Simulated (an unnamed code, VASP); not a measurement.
**Two plane-wave programs on Ti5SiN6**

```
CELL_PARAMETERS angstrom
2.97509 0.00000 0.00000
0.00000 2.97509 0.00000
0.00000 0.00000 12.69143
ATOMIC_POSITIONS crystal
Ti 0.00000 0.00000 0.82724
Ti 0.00000 0.00000 0.17276
Ti 0.50000 0.50000 0.33099
Ti 0.00000 0.00000 0.50000
Ti 0.50000 0.50000 0.66901
Si 0.50000 0.50000 0.00000
N 0.00000 0.00000 0.00000
N 0.50000 0.50000 0.14562
N 0.00000 0.00000 0.33569
N 0.50000 0.50000 0.50000
N 0.00000 0.00000 0.66431
N 0.50000 0.50000 0.85438
```

Alike in both runs: functional PBE; k mesh 6 × 6 × 2; occupations gaussian, width 0.1 eV; collinear spin.

The unnamed code relaxed the structure, and its values are those at the end. VASP's run is a single point on that final structure, the one shown.

|  | VASP | unnamed code |
| --- | --- | --- |
| version | VASP 6.6.1 | unnamed code |
| potentials or method | VASP PAW PBE potentials, release 64 (Ti_sv, Si, N), cutoff 600 eV | scalar-relativistic, plane waves, PAW |
| valence electrons in the cell | 94 | 94 |

|  | VASP | unnamed code | unnamed code less VASP |
| --- | --- | --- | --- |
| gap on the k mesh at the Fermi level (eV) | none | none | - |
| pressure (GPa) | 0.3 | 0.0 | -0.27 |
| net moment per atom (μB) | 0.00 | 0.00 | 0.000 |

A gap of «none» marks a metal or a gap that the smearing closes. The unnamed code's warnings: seeded moment not kept.

Run times:

|  | unnamed code | VASP |
| --- | --- | --- |
| wall time | 275 s | not given |
| run on | 1 thread | 1 core |
| processor | Intel Xeon 6975P-C (Granite Rapids) | Intel Xeon 8259CL |
| launch command | `dft run input.yaml --threads 1 --pin off --max-ram 2560MiB --backend cpu --events-out ev --progress --plain --runs-dir out` | `mpirun -np 1 vasp_std > vasp.out` |

Each run was timed once on a host shared with other jobs, which can slow it. The unnamed code's time covers its whole relaxation, of 11 steps. The unnamed code was a development build. These times show the scale of the cost.
